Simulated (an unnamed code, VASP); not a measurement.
**Two plane-wave programs on Hg**

```xyz
2
Lattice="-3.0071 3.0071 1.6013 3.0071 -3.0071 1.6013 3.0071 3.0071 -1.6013" Properties=species:S:1:pos:R:3 pbc="T T T"
Hg    0.0000   -1.5036   -0.4003
Hg    0.0000    1.5036    0.4003
```

Alike in both runs: functional PBE; k mesh 14 × 14 × 14; occupations fermi-dirac, width 0.1 eV; no spin polarisation.

The unnamed code relaxed the structure, and its values are those at the end. VASP's run is a single point on that final structure, the one shown.

|  | VASP | unnamed code |
| --- | --- | --- |
| version | VASP 6.6.1 | unnamed code |
| potentials or method | VASP PAW PBE potentials, release 64 (Hg) | PAW with the unnamed code's default frozen-core files, scalar-relativistic |
| plane-wave cutoff (eV) | 520 | 420 |
| valence electrons in the cell | 24 | 40 |

```tsv
	VASP	unnamed code	unnamed code less VASP
pressure (GPa)	0.2	0.0	-0.15
```

VASP's potentials hold 24 valence electrons a cell and the unnamed code's 40, so a difference there can come from the potentials and not from the codes.

Spin-orbit coupling is off throughout.

Cost of the runs:

- unnamed code: 76 s of wall time on 1 thread of an Arm Neoverse V1, started by `dft run input.yaml --threads 1 --pin off --max-ram 2048MiB --backend cpu --events-out ev --progress --plain --runs-dir out`.

Each time is that of a single run on a host shared with other jobs, which can slow it. The unnamed code's time covers its whole relaxation, of 5 steps. The unnamed code was a development build. These times show the scale of the cost.
